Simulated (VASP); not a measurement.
Write the native input for VASP 6.6.1 that does the following.

```yaml
Task: single point
Functional: r2SCAN
Potentials_or_basis: VASP PAW PBE potentials, release 64 (Mn_pv, O)
Cutoff: 520 eV
k_mesh: 14 × 14 × 14
Occupations: fermi-dirac, width 0.1 eV
Spin: no spin polarisation
Dipole_correction: no
Further_INCAR_settings: ALGO = Normal; EDIFF = 1e-06; NBANDS = 16
```

Crystal: MnO (rock salt type).

```xyz
2
Lattice="0.0000 2.0387 2.0387 2.0387 0.0000 2.0387 2.0387 2.0387 0.0000" Properties=species:S:1:pos:R:3 pbc="T T T"
Mn    0.0000    0.0000    0.0000
O     2.0387    2.0387    2.0387
```

One way to write it, as run:

POSCAR

```
MnO
1.0
    0.0000000000      2.0386942538      2.0386942538
    2.0386942538      0.0000000000      2.0386942538
    2.0386942538      2.0386942538      0.0000000000
Mn O
1 1
Direct
    0.0000000000      0.0000000000      0.0000000000
    0.5000000000      0.5000000000      0.5000000000
```

INCAR.step1

```
SYSTEM = MnO
PREC     = Accurate       ! precision mode
ENCUT    = 520            ! plane-wave cutoff, eV
ISMEAR   = -1             ! smearing method
SIGMA    = 0.1            ! smearing width, eV
LREAL    = .False.        ! projectors in reciprocal space
LASPH    = .True.         ! aspherical terms in the spheres
NELM     = 100            ! most SCF steps
NBANDS   = 16             ! bands
GGA      = PE             ! functional
ALGO     = Normal         ! electronic algorithm
EDIFF    = 1E-4           ! SCF threshold, eV
LWAVE    = .True.         ! write WAVECAR
LCHARG   = .False.        ! write CHGCAR
```

INCAR.step2

```
SYSTEM = MnO
PREC     = Accurate       ! precision mode
ENCUT    = 520            ! plane-wave cutoff, eV
EDIFF    = 1E-6           ! SCF threshold, eV
ISMEAR   = -1             ! smearing method
SIGMA    = 0.1            ! smearing width, eV
LREAL    = .False.        ! projectors in reciprocal space
LASPH    = .True.         ! aspherical terms in the spheres
NELM     = 100            ! most SCF steps
ALGO     = Normal         ! electronic algorithm
ISIF     = 2              ! what is computed and relaxed
LWAVE    = .False.        ! write WAVECAR
LCHARG   = .True.         ! write CHGCAR
METAGGA  = R2SCAN         ! meta-GGA
LMIXTAU  = .True.       
LELF     = .True.         ! ELF
LVHAR    = .True.       
NBANDS   = 16             ! bands
ISTART   = 1
```

KPOINTS

```
regular mesh
0
Gamma
  14 14 14
  0 0 0
```

Potentials or basis: VASP PAW PBE potentials, release 64 (Mn_pv, O).

Launch:

```console
$ cat potpaw_PBE.64/Mn_pv/POTCAR potpaw_PBE.64/O/POTCAR > POTCAR
$ cp INCAR.step1 INCAR
$ mpirun -np 1 vasp_std > vasp.out
$ cp INCAR.step2 INCAR
$ mpirun -np 1 vasp_std > vasp.out
```

It gave:

```
Pressure               : 4.9 GPa
Band gap on the k mesh : zero (an odd number of electrons rules out a gap without spin polarisation)
```

Caveat: the cell stands under pressure; the PAW data sets were made with another functional, which shifts forces and pressure a little; an odd number of electrons without spin polarisation forces a metal; a magnetic or distorted state may lie lower; the run has no spin polarisation; semilocal functionals often make such compounds metallic where correlation or magnetic order opens a gap, which also shifts bond lengths.

It took 2.3 min on 1 thread of Intel Xeon 8259CL, on a shared host, peak memory 0.16 GiB.
